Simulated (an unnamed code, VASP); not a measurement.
**Two plane-wave programs on LiBr**

File INCAR:

```
SYSTEM = LiBr
PREC = Accurate ; ENCUT = 750
EDIFF = 1E-6 ; ISMEAR = 0
SIGMA = 0.1 ; LREAL = .FALSE.
LASPH = .TRUE. ; NELM = 120
ALGO = Normal ; ISIF = 2
LWAVE = .FALSE. ; LCHARG = .FALSE.
GGA = PS ; NBANDS = 12
GGA_COMPAT = .FALSE.
```

KPOINTS

```
Automatic mesh
0
G
  6 6 6
  0 0 0
```

The input POSCAR:

```
LiBr
1.0
    0.0000000000      2.7506500000      2.7506500000
    2.7506500000      0.0000000000      2.7506500000
    2.7506500000      2.7506500000      0.0000000000
Li Br
1 1
Direct
    0.0000000000      0.0000000000      0.0000000000
    0.5000000000      0.5000000000      0.5000000000
```

Input for the unnamed code:

```yaml
crystal:
  lattice:
    - [0.0, 2.75065, 2.75065]
    - [2.75065, 0.0, 2.75065]
    - [2.75065, 2.75065, 0.0]
  atoms:
    - { symbol: Li, position: [0.0, 0.0, 0.0] }
    - { symbol: Br, position: [0.5, 0.5, 0.5] }
basis:
  ecutwfc: 420
kpoints:
  mp_grid: { grid: [6, 6, 6] }
hamiltonian:
  xc: pbesol
scf:
  occupations: { method: gaussian, width: 0.1 }
output:
  forces: true
  stress: true
  eigenvalues: true
```

Alike in both runs: task single point; functional PBEsol; k mesh 6 × 6 × 6; occupations gaussian, width 0.1 eV; no spin polarisation.

|  | VASP | unnamed code |
| --- | --- | --- |
| version | VASP 6.6.1 | unnamed code |
| potentials or method | VASP PAW PBE potentials, release 64 (Li_sv, Br) | scalar-relativistic, plane waves, PAW |
| plane-wave cutoff (eV) | 750 | 420 |
| valence electrons in the cell | 10 | 10 |

The unnamed code gave:

```
gap on the k mesh at the Fermi level (eV) : 4.76
least direct gap on the mesh (eV)         : 4.76
pressure (GPa)                            : -1.3
```

Problem. Which values does VASP return?

Solution. gap on the k mesh at the Fermi level (eV): 4.77; least direct gap on the mesh (eV): 4.77; pressure (GPa): -1.3.

VASP's potentials were made for PBE, not for PBEsol. With one functional, cell and mesh, what is left measures potentials, basis and numerics.

Time and hardware:

|  | unnamed code | VASP |
| --- | --- | --- |
| wall time | 1.3 s | not given |
| run on | 1 thread | 1 core |
| processor | AMD EPYC 7R43 (Zen 3) | AMD EPYC 7R13 (Zen 3) |
| launch command | `dft run input.yaml --threads 1 --pin off --max-ram 2560MiB --backend cpu --events-out ev --progress --plain --runs-dir out` | `mpirun -np 1 vasp_std > vasp.out` |

Each run was timed once on a host shared with other jobs, which can slow it. A time includes anything else that the run computed. The unnamed code was a development build.
